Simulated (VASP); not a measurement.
# MgSi7O15 (a cell with a defect) in VASP: notebook, part 2 of 2

VASP 6.6.1. Earlier steps stand in the parts before.

### 3 Single point, r2SCANh

The input, POSCAR:

```
MgSi7O15
1.0
    0.0000000000      5.0813926200      7.0944097500
    5.0813926200      0.0000000000      7.0944097500
    5.0813926200      5.0813926200      0.0000000000
Si Mg O
7 1 15
Direct
    0.2410857300      0.2532892900      0.4551700700
    0.7428605600      0.7482176600      0.9510002400
    0.1007225200      0.6382070100      0.0875955400
    0.5747227900      0.1652030700      0.6149986700
    0.4205806700      0.8366394300      0.3761186600
    0.9279303300      0.3154079000      0.8908917700
    0.0295620000     -0.0210117500      0.2725511900
    0.5371623700      0.4785312500      0.7810715500
    0.0938372900      0.2313336200      0.6746993800
    0.5833256500      0.7421566500      0.1646442800
    1.0867097400      0.8061352700      0.1563818600
    0.3985563200      0.2790216200      0.4891438500
    0.9128175900      0.7632967900      0.9740868900
    0.2100048900      0.8574622900      0.4002443200
    0.7364385000      0.3113542900      0.9417456600
    0.0475011600      0.1569690600      0.0893272300
    0.5265204700      0.6936505900      0.5708049600
    0.3624528000      0.0683093300      0.3366649000
    0.8672524400      0.5483073400      0.8538330700
    0.3455556400      0.4219390500      0.8311215800
    0.7985474900      0.0926034600      0.4463240600
    0.1056734200      0.4661967900      0.2902691700
    0.6037870700      0.9684825000      0.7941950500
```

The input, INCAR.step1:

```
SYSTEM = MgSi7O15
  PREC = Accurate
  ENCUT = 580
  EDIFF = 1E-5
  ISMEAR = -1
  SIGMA = 0.01
  LREAL = .False.
  LASPH = .True.
  NELM = 120
  ALGO = Normal
  ISIF = 2
  LWAVE = .True.
  LCHARG = .False.
  NBANDS = 77
  GGA = PE
  GGA_COMPAT = .False.
```

The input, INCAR.step2:

```
SYSTEM = MgSi7O15
  PREC = Accurate
  ENCUT = 580
  EDIFF = 1E-6
  ISMEAR = -1
  SIGMA = 0.01
  LREAL = .False.
  LASPH = .True.
  NELM = 120
  ALGO = Normal
  ISIF = 2
  LWAVE = .False.
  LCHARG = .False.
  METAGGA = R2SCAN
  LHFCALC = .True.
  AEXX = 0.1
  LMIXTAU = .True.
  PRECFOCK = Fast
  NBANDS = 77
  ISTART = 1
  GGA_COMPAT = .False.
```

The input, KPOINTS:

```
regular mesh
0
Gamma
  1 1 1
  0 0 0
```

Potentials or basis: VASP PAW PBE potentials, release 64 (Si, Mg, O).

The run is started by

```console
$ cat potpaw_PBE.64/Si/POTCAR potpaw_PBE.64/Mg/POTCAR potpaw_PBE.64/O/POTCAR > POTCAR
$ cp INCAR.step1 INCAR
$ mpirun -np 1 vasp_gam > vasp.out
$ cp INCAR.step2 INCAR
$ mpirun -np 1 vasp_gam > vasp.out
```

OUTCAR:

```text
SYSTEM = MgSi7O15
   PREC = Accurate
   ENCUT = 580
   EDIFF = 1E-6
   ISMEAR = -1
   LREAL = .False.
   LASPH = .True.
   NELM = 120
   ISIF = 2
   METAGGA = R2SCAN
   LHFCALC = .True.
   AEXX = 0.1
   PRECFOCK = Fast
   ISTART = 1

 ion  position               nearest neighbor table
   1  0.241  0.253  0.455-  18 1.61   9 1.61  22 1.64  12 1.65   5 3.07   4 3.07   3 3.11
   2  0.743  0.748  0.951-  10 1.60  19 1.61  23 1.64  13 1.65   3 3.07   6 3.13   5 3.14   4 3.14

   3  0.101  0.638  0.088-  22 1.59  13 1.60  11 1.65  20 2.41   2 3.07   1 3.11   8 3.15
   4  0.575  0.165  0.615-  23 1.59  12 1.60  21 1.65  20 2.41   1 3.07   2 3.14   8 3.19
   5  0.421  0.837  0.376-  17 1.57  10 1.65  18 1.65  14 1.66   1 3.07   7 3.08   2 3.14   8 3.16

   6  0.928  0.315  0.891-  15 1.58  16 1.65  19 1.65   9 1.65   7 2.98   8 3.03   2 3.13
   7  0.030  0.979  0.273-  14 1.62  16 1.62  21 1.71  11 1.71   6 2.98   5 3.08
   8  0.537  0.479  0.781-  17 1.83  15 1.84  20 1.90   6 3.03   3 3.15   5 3.16   4 3.19
   9  0.094  0.231  0.675-   1 1.61   6 1.65
  10  0.583  0.742  0.165-   2 1.60   5 1.65
  11  0.087  0.806  0.156-   3 1.65   7 1.71
  12  0.399  0.279  0.489-   4 1.60   1 1.65
  13  0.913  0.763  0.974-   3 1.60   2 1.65
[... 230 lines left out ...]
      1     -22.6116      2.00000
      2     -21.9908      2.00000
      3     -21.9415      2.00000
      4     -21.6593      2.00000
      5     -21.4424      2.00000
      6     -21.1870      2.00000
[... 64 lines left out ...]
     71       9.2860      0.00000
     72       9.3871      0.00000
 [bands above 72 left out]

------------------------ aborting loop because EDIFF is reached ----------------------------------------

  FORCE on cell =-STRESS in cart. coord.  units (eV):
  Direction    XX          YY          ZZ          XY          YZ          ZX
  --------------------------------------------------------------------------------------
  -------------------------------------------------------------------------------------
  Total      -36.2092141     -6.2871140    -10.8736753     -0.7432905     -0.8813223      0.0088962
  in kB     -158.3499435    -27.4947738    -47.5526990     -3.2505542     -3.8541938      0.0389048
  external PRESSURE =     -77.7991388 kB  Pullay stress =       0.0000000 kB

 VOLUME and BASIS-vectors are now :
 -----------------------------------------------------------------------------
  energy-cutoff  :      580.00
  volume of cell :      366.36
      direct lattice vectors                 reciprocal lattice vectors
     0.000000000  5.081392620  7.094409750    -0.098398222  0.098398222  0.070478027
     5.081392620  0.000000000  7.094409750     0.098398222 -0.098398222  0.070478027
     5.081392620  5.081392620  0.000000000     0.098398222  0.098398222 -0.070478027

 POSITION                                       TOTAL-FORCE (eV/Angst)
 -----------------------------------------------------------------------------------
      3.59996      3.53795      3.50730        -0.011900     -0.105437      0.054919
      8.63439      8.60717     10.57832         0.022425     -0.075916      0.053419
      3.68809      0.95692      5.24227         0.405088     -0.202522     -0.398780
      3.96451      6.04544      5.24934        -0.354707     -0.181018     -0.418755
      6.16250      4.04834      8.91923        -0.034039      0.015012      0.070603
      6.12968      9.24215      8.82075        -0.051757      0.060384      0.075997
[... 15 lines left out ...]
      3.84390      2.01194      4.05708        -0.189475      0.093396      0.361677
      8.95686      7.10370     11.15432        -0.044691      0.074547      0.363931
 -----------------------------------------------------------------------------------
    total drift:                               -0.000009      0.000433      0.000791

  FREE ENERGIE OF THE ION-ELECTRON SYSTEM (eV)
  ---------------------------------------------------
  free  energy   TOTEN  =      -231.9096950095 eV

  energy  without entropy=     -231.9096950095  energy(sigma->0) =     -231.90969501
```

OSZICAR.step1:

```text
N       E                     dE             d eps       ncg     rms          rms(c)
DAV:   1     0.118466629801E+04    0.11847E+04   -0.72082E+04   154   0.161E+03
DAV:   2    -0.896316877547E+02   -0.12743E+04   -0.12373E+04   199   0.368E+02
DAV:   3    -0.194973828490E+03   -0.10534E+03   -0.10477E+03   188   0.118E+02
DAV:   4    -0.196908737050E+03   -0.19349E+01   -0.19292E+01   188   0.173E+01
DAV:   5    -0.196945114618E+03   -0.36378E-01   -0.36309E-01   188   0.235E+00    0.383E+01
DAV:   6    -0.170470223780E+03    0.26475E+02   -0.12334E+02   180   0.366E+01    0.180E+01
DAV:   7    -0.170220461951E+03    0.24976E+00   -0.79518E+00   188   0.844E+00    0.751E+00
DAV:   8    -0.170005325390E+03    0.21514E+00   -0.12663E+00   204   0.485E+00    0.427E+00
DAV:   9    -0.169934975715E+03    0.70350E-01   -0.50823E-01   188   0.232E+00    0.135E+00
DAV:  10    -0.169943253219E+03   -0.82775E-02   -0.81779E-02   196   0.123E+00    0.411E-01
DAV:  11    -0.169946262971E+03   -0.30098E-02   -0.72021E-03   188   0.369E-01    0.278E-01
DAV:  12    -0.169947749868E+03   -0.14869E-02   -0.26079E-03   164   0.222E-01    0.797E-02
DAV:  13    -0.169947926796E+03   -0.17693E-03   -0.27801E-04   188   0.813E-02    0.354E-02
DAV:  14    -0.169947954850E+03   -0.28054E-04   -0.10619E-04   180   0.455E-02    0.201E-02
DAV:  15    -0.169947966409E+03   -0.11560E-04   -0.17334E-05   124   0.209E-02    0.776E-03
DAV:  16    -0.169947967863E+03   -0.14537E-05   -0.47745E-06   140   0.116E-02
   1 F= -.16994797E+03 E0= -.16994797E+03  d E =-.149969E-10
```

Wall time 14 min (1 thread of Intel Xeon 8259CL, shared host); peak memory 0.74 GiB.

Results:

| Property | Result |
| --- | --- |
| Free energy | -231.9097 eV |
| Pressure | -7.8 GPa |
| Largest force | 0.603 eV/Å |

Forces in eV/Å, atoms in the order of the input:
```
Si  -0.012 -0.105  0.055
Si   0.022 -0.076  0.053
Si   0.405 -0.203 -0.399
Si  -0.355 -0.181 -0.419
Si  -0.034  0.015  0.071
Si  -0.052  0.060  0.076
Si   0.005  0.135  0.153
Mg   0.004  0.019  0.039
O    0.167 -0.030  0.255
O    0.154 -0.001  0.270
O   -0.017 -0.002 -0.116
O   -0.082  0.282 -0.305
O   -0.111  0.283 -0.315
O   -0.096 -0.237  0.339
O   -0.079  0.031  0.506
O   -0.057 -0.284 -0.434
O   -0.095 -0.429 -0.135
O    0.215  0.175 -0.311
O    0.199  0.149 -0.271
O    0.008  0.239  0.287
O    0.044 -0.009 -0.124
O   -0.189  0.093  0.362
O   -0.045  0.075  0.364
```

Stress tensor (GPa, compression positive):
```
-15.83  -0.33   0.00
 -0.33  -2.75  -0.39
  0.00  -0.39  -4.76
```

Levels at points of the mesh, in eV from the Fermi level:
```csv
k point,band 56,band 57,band 58,band 59,band 60,band 61,band 62,band 63,band 64,band 65
"(0.00, 0.00, 0.00)",-1.08,-0.99,-0.83,-0.79,-0.25,2.30,4.83,6.43,8.14,8.19
```

Caveat: the k points lie up to 0.98 Å⁻¹ apart, too coarse for converged energies, forces and pressures; the PAW data sets were made with another functional, which shifts forces and pressure a little.

### 4 Single point, r2SCANh

The input, POSCAR:

```
MgSi7O15
1.0
    0.0000000000      5.0813926200      7.0944097500
    5.0813926200      0.0000000000      7.0944097500
    5.0813926200      5.0813926200      0.0000000000
Si Mg O
7 1 15
Direct
    0.2595746300      0.2359800400      0.4502088000
    0.7535815200      0.7350331900      0.9291722100
   -0.1285505800      0.7001558100      0.2886111900
    0.5927963200      0.1544354400      0.5899951800
    0.4245415300      0.8517201800      0.3053440000
    0.9691339400      0.2820780400      0.8801384900
    0.0125086300     -0.0371015300      0.3128598400
    0.6558473000      0.4112108500      0.6273771100
    0.1805485800      0.1757847300      0.6976491900
    0.5312428900      0.7827934400      0.0826963300
    0.9290859300      0.8369796300      0.3132392200
    0.4706242400      0.2098249500      0.4208550500
    0.8546572400      0.7689061100      1.0468229700
    0.2333019600      0.8228865800      0.4004047100
    0.7721802800      0.3389379600      0.8379494200
    0.0499122700      0.0960771400      0.0872153900
    0.6444412800      0.6964771300      0.4169848200
    0.3200678100      0.0855989400      0.3137190200
    0.9199805000      0.4963818300      0.8967213300
    0.4697723100      0.3394672300      0.7040999500
    0.8157428500      0.1350149400      0.4606432200
    0.0613663700      0.4629886700      0.3604564700
    0.6858703400      0.9115867100      0.7189815300
```

The input, INCAR.step1:

```
  PREC = Accurate
  ENCUT = 580
  EDIFF = 1E-5
  ISMEAR = -1
  SIGMA = 0.01
  LREAL = False
  LASPH = True
  NELM = 120
  ALGO = Normal
  ISIF = 2
  LWAVE = True
  GGA = PE
  NBANDS = 77
  GGA_COMPAT = False
```

The input, INCAR.step2:

```
  PREC = Accurate
  ENCUT = 580
  EDIFF = 1E-6
  ISMEAR = -1
  SIGMA = 0.01
  LREAL = False
  LASPH = True
  NELM = 120
  ALGO = Normal
  ISIF = 2
  LWAVE = False
  LCHARG = True
  METAGGA = R2SCAN
  LHFCALC = True
  AEXX = 0.1
  LMIXTAU = True
  PRECFOCK = Fast
  LELF = True
  LVHAR = True
  ISTART = 1
  NBANDS = 77
  GGA_COMPAT = False
```

The input, KPOINTS:

```
regular mesh
0
Gamma
  1 1 1
```

The run is started by

```console
$ cat potpaw_PBE.64/Si/POTCAR potpaw_PBE.64/Mg/POTCAR potpaw_PBE.64/O/POTCAR > POTCAR
$ cp INCAR.step1 INCAR
$ mpirun -np 1 vasp_gam > vasp.out
$ cp INCAR.step2 INCAR
$ mpirun -np 1 vasp_gam > vasp.out
```

Run time: 15 min. Hardware: 1 thread of Intel Xeon 8259CL, shared host; peak memory 0.74 GiB.

It converged, with:

| Quantity | Value |
| --- | --- |
| Free energy | -236.6589 eV |
| Pressure | -7.7 GPa |
| Largest force | 0.684 eV/Å |

Forces on the atoms (eV/Å):
```
Si  -0.061 -0.081 -0.010
Si  -0.014 -0.069  0.030
Si  -0.173  0.103  0.151
Si   0.004 -0.003  0.072
Si  -0.002 -0.197 -0.013
Si  -0.038  0.126 -0.011
Si   0.065 -0.067  0.086
Mg   0.058  0.108 -0.141
O    0.145 -0.413  0.153
O    0.207  0.423  0.396
O    0.006  0.015  0.005
O    0.302  0.228 -0.339
O    0.090  0.052 -0.583
O   -0.039 -0.328  0.370
O   -0.163  0.255  0.436
O    0.169 -0.147 -0.201
O   -0.116 -0.331  0.212
O    0.021  0.382 -0.155
O    0.093 -0.218 -0.254
O   -0.678  0.085  0.030
O   -0.240 -0.070 -0.362
O    0.109  0.052  0.003
O    0.254  0.094  0.125
```

Stress tensor (GPa, compression positive):
```
 -4.87   1.85  -1.70
  1.85  -8.27  -3.38
 -1.70  -3.38 -10.05
```

Levels at points of the mesh, in eV from the Fermi level:
```tsv
k point	band 58	band 59	band 60	band 61	band 62	band 63
(0.00, 0.00, 0.00)	-0.62	-0.52	-0.32	4.88	7.29	8.06
```

Caveat: the k points lie up to 0.98 Å⁻¹ apart, too coarse for converged energies, forces and pressures; the PAW data sets were made with another functional, which shifts forces and pressure a little.

### 5 The runs side by side

```csv
cell,pressure (GPa),largest force (eV/Å)
"as given, atomic positions A",-4.8,0.81
"as given, atomic positions B",-7.8,0.60
"as given, atomic positions C",-7.7,0.68
```

Alike in all rows: task single point; level r2SCANh; potentials or basis VASP PAW PBE potentials, release 64 (Si, Mg, O); no spin polarisation; k mesh 1 × 1 × 1; cutoff (eV) 580; smearing fermi-dirac 0.01 eV.

Caveats: all runs use coarse meshes; the PAW data sets were made with another functional, which shifts forces and pressure a little.

Absolute energies hang on the potentials; compare differences alone.
